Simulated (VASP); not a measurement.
# TiAl16O24 (a cell with a defect) in VASP: further runs, part 2 of 2

VASP 6.6.1. The steps go on from the part before.

### 3 Single point, PBE

The input, INCAR:

```
SYSTEM = TiAl16O24
ALGO     = Normal         ! electronic algorithm
EDIFF    = 1E-6           ! SCF threshold, eV
ENCUT    = 520            ! plane-wave cutoff, eV
GGA      = PE             ! functional
GGA_COMPAT= .FALSE.      
ISIF     = 2              ! what is computed and relaxed
ISMEAR   = -1             ! smearing method
LASPH    = .TRUE.         ! aspherical terms in the spheres
LCHARG   = .TRUE.         ! write CHGCAR
LELF     = .TRUE.         ! ELF
LREAL    = Auto         
LVHAR    = .TRUE.       
LWAVE    = .FALSE.        ! write WAVECAR
NBANDS   = 128            ! bands
NELECT   = 201.0        
NELM     = 120            ! most SCF steps
PREC     = Accurate       ! precision mode
SIGMA    = 0.01           ! smearing width, eV
```

The input, KPOINTS:

```
Automatic mesh
0
Gamma
  1 1 1
  0.25 0.25 0.25
```

The input, POSCAR:

```
TiAl16O24
1.0
    2.4039417622      1.3879164235      4.3742070937
   -4.8078835245      2.7758328471      8.7484141875
    0.0000000000     -5.5516656942      8.7484141875
Al O Ti
16 24 1
Direct
    0.6353276202      0.3143504198      0.3371333459
    0.8483209294      0.4257491810      0.4301523698
    0.1442184468      0.0730445032      0.0731828122
    0.3620669928      0.1617569279      0.1842231764
    0.6575020036      0.3076899252      0.8066525021
    0.8257260653      0.4097865919      0.9078324250
    0.1463028557      0.0709909446      0.5728207486
    0.3547475275      0.1740364662      0.6732508521
    0.6439295338      0.8259230135      0.3250293742
    0.8524294912      0.9289603358      0.4254223171
    0.1729367895      0.5901464869      0.0904047576
    0.3412205663      0.6922139920      0.1915814721
    0.6366238887      0.8382044503      0.8140261535
    0.8545507550      0.9268776598      0.9250870819
    0.1503470106      0.5742308105      0.5680891142
    0.3633130068      0.6855989574      0.6611388733
    0.4430314646      0.0248681561      0.3776876111
    0.9468484182      0.1294521636      0.2725434362
    0.0771284479      0.3764330075      0.2123443608
    0.7437430990      0.2171582188      0.0205371638
    0.2423559376      0.2774542914      0.4719153728
    0.5741515240      0.4618101651      0.1250659885
    0.4450923180      0.0288490199      0.8739064335
    0.9554378623      0.1167928913      0.7732180648
    0.0438853447      0.3763130156      0.7121163646
    0.7487929031      0.2233378795      0.5258518718
    0.2409264913      0.2840264418      0.9598240712
    0.5399022053      0.4742705058      0.6259816643
    0.4588422002      0.5256740529      0.3722628600
    0.9547049591      0.6236625870      0.2861283224
    0.0433331446      0.8831284913      0.2250267558
    0.7577901885      0.7159295849      0.0384032541
    0.2499058098      0.7766342324      0.4723898192
    0.5536251461      0.9711147317      0.1243494351
    0.4245591777      0.5381710546      0.8731912207
    0.9216178735      0.6235074360      0.7858772110
    0.0518772488      0.8705002308      0.7256948964
    0.7563009904      0.7225106071      0.5263530095
    0.2550026865      0.7827693969      0.9777067478
    0.5557147998      0.9751010837      0.6205466036
    0.9993663697      0.4999661167     -0.0008958403
```

Potentials or basis: VASP PAW PBE potentials, release 64 (Al, O, Ti_sv).

Command:

```
$ cat potpaw_PBE.64/Al/POTCAR potpaw_PBE.64/O/POTCAR potpaw_PBE.64/Ti_sv/POTCAR > POTCAR
$ mpirun -np 1 vasp_std > vasp.out
```

It took 3.8 min on 1 thread of Intel Xeon (Emerald Rapids), shared host; peak memory 0.55 GiB.

The run converged. Its results:

| Quantity | Value |
| --- | --- |
| Free energy | -331.2309 eV |
| Largest force | 0.062 eV/Å |

Forces on the atoms (eV/Å):
```
Al  -0.007  0.004 -0.008
Al   0.010 -0.008  0.011
Al   0.000  0.006 -0.007
Al   0.007  0.001  0.003
Al   0.003 -0.006  0.000
Al  -0.004  0.003  0.018
Al  -0.007  0.000 -0.004
Al   0.001  0.004  0.012
Al   0.002 -0.002 -0.013
Al   0.004 -0.002  0.006
Al   0.005 -0.004 -0.014
Al  -0.005  0.008  0.002
Al  -0.006  0.000  0.000
Al   0.001 -0.003  0.003
Al  -0.005  0.007 -0.012
Al   0.010 -0.005  0.009
O   -0.005 -0.006  0.002
O   -0.008 -0.004  0.000
O    0.021 -0.044  0.036
O   -0.010 -0.013 -0.004
O   -0.006  0.001 -0.004
O   -0.017 -0.041 -0.023
O    0.002 -0.005  0.002
O    0.005 -0.001 -0.006
O    0.010  0.008  0.004
O    0.008 -0.007 -0.002
O    0.042 -0.001 -0.030
O   -0.004 -0.004 -0.003
O    0.000  0.003  0.002
O   -0.004 -0.005 -0.002
O   -0.005  0.001  0.006
O   -0.041 -0.001  0.028
O   -0.006  0.005 -0.002
O   -0.002  0.005 -0.004
O    0.015  0.039  0.020
O   -0.024  0.045 -0.036
O    0.005  0.005 -0.002
O    0.004  0.001  0.002
O    0.009  0.011  0.002
O    0.005  0.005 -0.003
Ti  -0.002 -0.001  0.012
```

Levels at points of the mesh, in eV from the Fermi level:
```csv
k point,band 97,band 98,band 99,band 100,band 101,band 102,band 103,band 104,band 105,band 106
"(0.25, 0.25, 0.25)",-3.94,-3.88,-3.76,-3.66,0.00,0.45,0.52,2.91,3.29,3.48
```

Caveat: the k points lie up to 1.22 Å⁻¹ apart, too coarse for converged energies and pressures of a metal; the cell carries a net charge on a neutralising background, which shifts energy and pressure; the cell is charged against a uniform background, so pressure and absolute levels hang on convention; an odd number of electrons without spin polarisation forces a metal; a magnetic or distorted state may lie lower; semilocal functionals often make such compounds metallic where correlation or magnetic order opens a gap, which also shifts bond lengths.

### 4 Single point, PBE

The input, INCAR:

```
  PREC = Accurate
  ENCUT = 520
  EDIFF = 1E-6
  ISMEAR = -1
  SIGMA = 0.01
  LREAL = Auto
  LASPH = T
  NELM = 120
  ALGO = Normal
  ISIF = 2
  LWAVE = F
  LCHARG = T
  GGA = PE
  LELF = T
  LVHAR = T
  NBANDS = 128
  NELECT = 203.0
  GGA_COMPAT = F
```

KPOINTS is that of step 3.

The input, POSCAR:

```
TiAl16O24
1.0
    2.4039417600      1.3879164200      4.3742070900
   -4.8078835200      2.7758328500      8.7484141900
    0.0000000000     -5.5516656900      8.7484141900
Al O Ti
16 24 1
Direct
    0.6418336752      0.3152191119      0.3357631890
    0.8492352683      0.4232295857      0.4286375191
    0.1495808468      0.0709928455      0.0756128845
    0.3607722627      0.1658409273      0.1802126512
    0.6534162332      0.3177126587      0.8089480083
    0.8410058895      0.4098079443      0.9090509990
    0.1473997985      0.0727809736      0.5733011190
    0.3539384833      0.1734904778      0.6749529030
    0.6440798856      0.8265157711      0.3247803017
    0.8506309106      0.9272228701      0.4264357670
    0.1570516401      0.5901701056      0.0906835713
    0.3445760401      0.6822812600      0.1907983746
    0.6372400379      0.8341684593      0.8195241288
    0.8484326978      0.9290018290      0.9241351650
    0.1487960615      0.5767831623      0.5710931559
    0.3561906328      0.6847848222      0.6639756731
    0.4434981649      0.0255842028      0.3770770828
    0.9425054193      0.1247487778      0.2768017312
    0.0576877418      0.3615311097      0.2330350456
    0.7529532086      0.2166504745      0.0274522972
    0.2443213136      0.2762922747      0.4743624394
    0.5319368435      0.4756248039      0.1440752468
    0.4404697829      0.0311307574      0.8731660525
    0.9495991571      0.1215996503      0.7755739403
    0.0639857801      0.3732982195      0.7127413901
    0.7464498930      0.2190174071      0.5315542122
    0.2730168899      0.2661839582      0.9688588123
    0.5502458129      0.4726789414      0.6213044088
    0.4477934568      0.5273147497      0.3784321070
    0.9340443254      0.6267073852      0.2869886540
    0.0484107763      0.8784027714      0.2241682835
    0.7249367499      0.7338375728      0.0308942411
    0.2515948574      0.7809842950      0.4681681240
    0.5575418089      0.9688861954      0.1265691701
    0.4661003619      0.5243444584      0.8556814627
    0.9403833986      0.6384974767      0.7666660578
    0.0555185899      0.8752558638      0.7229393853
    0.7536967219      0.7237119124      0.5253792743
    0.2450716154      0.7833394987      0.9722859549
    0.5545171672      0.9744246843      0.6226598886
    0.9989797038      0.5000195111     -0.0001411803
```

Command:

```
$ cat potpaw_PBE.64/Al/POTCAR potpaw_PBE.64/O/POTCAR potpaw_PBE.64/Ti_sv/POTCAR > POTCAR
$ mpirun -np 1 vasp_std > vasp.out
```

Wall time 6.9 min (1 thread of Intel Xeon (Emerald Rapids), shared host); peak memory 0.55 GiB.

Results (log left out):

- Free energy: -309.5531 eV
- Largest force: 0.029 eV/Å

Forces in eV/Å, atoms in the order of the input:
```
Al   0.004 -0.004 -0.014
Al   0.004  0.009  0.009
Al   0.015  0.000 -0.007
Al   0.014 -0.004  0.001
Al   0.010 -0.003 -0.013
Al  -0.005  0.000  0.028
Al  -0.001  0.001 -0.014
Al  -0.001 -0.004  0.008
Al   0.001  0.004 -0.009
Al  -0.003 -0.001  0.008
Al   0.004  0.000 -0.027
Al  -0.009  0.005  0.012
Al  -0.015  0.005 -0.002
Al  -0.016  0.001  0.008
Al  -0.002 -0.010 -0.010
Al  -0.002  0.003  0.014
O   -0.005 -0.006  0.003
O   -0.003  0.003  0.002
O    0.008 -0.005  0.017
O   -0.007 -0.006 -0.010
O   -0.006  0.006 -0.006
O   -0.006 -0.005 -0.011
O   -0.002 -0.003  0.005
O    0.001  0.000 -0.002
O    0.001  0.005  0.005
O    0.002  0.000  0.001
O    0.012  0.003 -0.004
O   -0.007 -0.002  0.003
O    0.004  0.001 -0.001
O    0.001 -0.005 -0.006
O    0.001  0.000  0.003
O   -0.013 -0.003  0.002
O   -0.004  0.000 -0.002
O    0.002  0.001 -0.008
O    0.005  0.003  0.009
O   -0.010  0.004 -0.018
O    0.005 -0.002 -0.003
O    0.003 -0.004  0.005
O    0.009  0.007  0.010
O    0.006  0.005 -0.005
Ti   0.005  0.001  0.020
```

Levels at points of the mesh, in eV from the Fermi level:
| k point | band 98 | band 99 | band 100 | band 101 | band 102 | band 103 | band 104 | band 105 |
| --- | --- | --- | --- | --- | --- | --- | --- | --- |
| (0.25, 0.25, 0.25) | -6.20 | -5.98 | -5.95 | -1.37 | 0.01 | 0.01 | 0.83 | 1.88 |

Caveat: the k points lie up to 1.22 Å⁻¹ apart, too coarse for converged energies and pressures of a metal; the cell carries a net charge on a neutralising background, which shifts energy and pressure; the cell is charged against a uniform background, so pressure and absolute levels hang on convention; an odd number of electrons without spin polarisation forces a metal; a magnetic or distorted state may lie lower; semilocal functionals often make such compounds metallic where correlation or magnetic order opens a gap, which also shifts bond lengths.
